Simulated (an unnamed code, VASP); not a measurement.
# Sn2Bi2S: VASP beside the unnamed code

```
CELL_PARAMETERS angstrom
4.47126 0.00000 0.00000
0.00000 4.47126 0.00000
0.00000 0.00000 7.17619
ATOMIC_POSITIONS crystal
Sn 0.50000 0.00000 0.00000
Sn 0.00000 0.50000 0.00000
Bi 0.50000 0.50000 0.66496
Bi 0.50000 0.50000 0.33504
S 0.50000 0.50000 0.00000
```

Alike in both runs: task single point; functional PBE; k mesh 4 × 4 × 4; occupations gaussian, width 0.1 eV; no spin polarisation.

|  | VASP | unnamed code |
| --- | --- | --- |
| version | VASP 6.6.1 | unnamed code |
| potentials or method | VASP PAW PBE potentials, release 64 (Sn_d, Bi_d, S) | scalar-relativistic, plane waves, PAW |
| plane-wave cutoff (eV) | 520 | 420 |
| valence electrons in the cell | 64 | 64 |

```csv
,VASP,unnamed code,unnamed code less VASP
gap on the k mesh at the Fermi level (eV),none,none,-
rms of the force components (eV/Å),1.637,1.645,+0.0079
```

Atom by atom the forces differ by 0.008 eV/Å (rms over components). A gap of «none» marks a metal or a gap that the smearing closes.

Neither program's run includes spin-orbit coupling.

How long it took:

|  | VASP | unnamed code |
| --- | --- | --- |
| wall time | not given | 14 s |
| run on | 1 core | 1 thread |
| processor | Intel Xeon Platinum 8259CL (Skylake/Cascade Lake) | Intel Xeon at 2.5 GHz (Skylake/Cascade Lake) |
| launch command | `mpirun -np 1 vasp_std > vasp.out` | `dft run input.yaml --threads 1 --pin off --max-ram 2560MiB --backend cpu --events-out ev --progress --plain --runs-dir out` |

Each run was timed once on a shared host, so it is rough. A run may also have computed things that aren't shown. The unnamed code was a development build. These times show the scale of the cost.
